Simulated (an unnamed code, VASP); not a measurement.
## One calculation of TiS2, two programs

The input INCAR:

```
SYSTEM = TiS2
  ALGO = Normal
  EDIFF = 1E-7
  EDIFFG = -0.01
  ENCUT = 500
  GGA = PE
  GGA_COMPAT = .FALSE.
  IBRION = 2
  ISIF = 3
  ISMEAR = 0
  LASPH = .TRUE.
  LCHARG = .FALSE.
  LREAL = .FALSE.
  LWAVE = .FALSE.
  NELM = 120
  NELMIN = 4
  NSW = 100
  PREC = Accurate
  SIGMA = 0.1
```

File KPOINTS:

```
k-points
0
G
  18 18 8
  0 0 0
```

POSCAR

```
TiS2
1.0
    3.4162435493      0.0000000029      0.0000000000
   -1.7081217772      2.9585536978      0.0000000000
    0.0000000000      0.0000000000      6.5737537445
Ti S
1 2
Direct
    0.0000000000      0.0000000000      0.0000000000
    0.3333333333      0.6666666667      0.2157384022
    0.6666666667      0.3333333333      0.7842615978
```

Input for the unnamed code:

```yaml
crystal:
  lattice:
    - [3.4162435493, 2.9e-09, 0.0]
    - [-1.7081217772, 2.9585536978, 0.0]
    - [0.0, 0.0, 6.5737537445]
  atoms:
    - { symbol: Ti, position: [0.0, 0.0, 0.0] }
    - { symbol: S, position: [0.3333333333, 0.6666666667, 0.2157384022] }
    - { symbol: S, position: [0.6666666667, 0.3333333333, 0.7842615978] }
basis:
  ecutwfc: 420
kpoints:
  mp_grid: { grid: [18, 18, 8] }
hamiltonian:
  xc: pbe
scf:
  occupations: { method: gaussian, width: 0.1 }
output:
  forces: true
  stress: true
  eigenvalues: true
  write_density: true
  write_potential: true
  elf: true
  volumetric_format: npy
relax:
  adjacent_minimum: "off"
  f_tol: 0.01
  max_steps: 80
  cell: { stress_tol: 0.05 }
```

Alike in both runs: task relaxation of cell and atoms; functional PBE; k mesh 18 × 18 × 8; occupations gaussian, width 0.1 eV; no spin polarisation.

|  | VASP | unnamed code |
| --- | --- | --- |
| version | VASP 6.6.1 | unnamed code |
| potentials or method | VASP PAW PBE potentials, release 64 (Ti_sv, S) | scalar-relativistic, plane waves, PAW |
| plane-wave cutoff (eV) | 500 | 420 |
| valence electrons in the cell | 24 | 24 |

The unnamed code gave:

- gap on the k mesh at the Fermi level, each at its own relaxed structure (eV): none
- relaxed volume (Å³/atom): 22.15
- relaxed length of the cell vector where the two differ most in proportion (Å): 3.416

Question: What did VASP give for the same quantities?

Answer: gap on the k mesh at the Fermi level, each at its own relaxed structure (eV): none; relaxed volume (Å³/atom): 22.11; relaxed length of the cell vector where the two differ most in proportion (Å): 3.413.

A gap of «none» marks a metal or a gap that the smearing closes.

Cost of the runs:

- unnamed code: 19 s of wall time on 1 thread of an Intel Xeon 6975P-C (Granite Rapids), started by `dft run input.yaml --threads 1 --pin off --max-ram 2560MiB --backend cpu --events-out ev --progress --plain --runs-dir out`.

Each time is that of a single run on a shared host, so it is rough. The unnamed code's time covers its whole relaxation, of 2 steps. The unnamed code was a development build. These times show the scale of the cost.
